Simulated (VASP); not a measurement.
Wanted: the native input for a VASP 6.6.1 run.

```
Task                   : single point
Functional             : PBEsol
Potentials or basis    : VASP PAW PBE potentials, release 64 (Cr_pv, O)
Cutoff                 : 600 eV
k mesh                 : 27 × 27 × 6
Occupations            : fermi-dirac, width 0.01 eV
Spin                   : no spin polarisation
Dipole correction      : no
Further INCAR settings : ALGO = Normal; EDIFF = 1e-06; NBANDS = 33
```

The structure of CrO2 lies in POSCAR:

```
CrO2
1.0
    2.5875545350      0.0000000000      0.0000000000
   -1.2937772675      2.2408879610      0.0000000000
    0.0000000000      0.0000000000     10.9624474644
Cr O
2 4
Direct
    0.6666666667      0.3333333333      0.2500000000
    0.3333333333      0.6666666667      0.7500000000
    0.6666666667      0.3333333333      0.6452127640
    0.3333333333      0.6666666667      0.3547872360
    0.6666666667      0.3333333333      0.8547872360
    0.3333333333      0.6666666667      0.1452127640
```

The input as run:

INCAR

```
SYSTEM = CrO2
PREC     = Accurate       ! precision mode
ENCUT    = 600            ! plane-wave cutoff, eV
EDIFF    = 1E-6           ! SCF threshold, eV
ISMEAR   = -1             ! smearing method
SIGMA    = 0.01           ! smearing width, eV
LREAL    = .FALSE.        ! projectors in reciprocal space
LASPH    = .TRUE.         ! aspherical terms in the spheres
NELM     = 120            ! most SCF steps
ALGO     = Normal         ! electronic algorithm
ISIF     = 2              ! what is computed and relaxed
LWAVE    = .FALSE.        ! write WAVECAR
LCHARG   = .FALSE.        ! write CHGCAR
GGA      = PS             ! functional
NBANDS   = 33             ! bands
GGA_COMPAT= .FALSE.
```

KPOINTS

```
Automatic mesh
0
G
  27 27 6
  0 0 0
```

Potentials or basis: VASP PAW PBE potentials, release 64 (Cr_pv, O).

The run is started by

```sh
$ cat potpaw_PBE.64/Cr_pv/POTCAR potpaw_PBE.64/O/POTCAR > POTCAR
$ mpirun -np 1 vasp_std > vasp.out
```

It gave:

```
Pressure               : 0.9 GPa
Largest force          : 0.116 eV/Å
Band gap on the k mesh : 0.31 eV (least direct gap 1.57 eV)
```

Caveat: the PAW data sets were made with another functional, which shifts forces and pressure a little; the run has no spin polarisation.

It took 25 min on 1 thread of Intel(R) Xeon(R) Platinum 8259CL CPU @ 2.50GHz (Skylake/Cascade Lake) (shared host), peak memory 0.66 GiB.
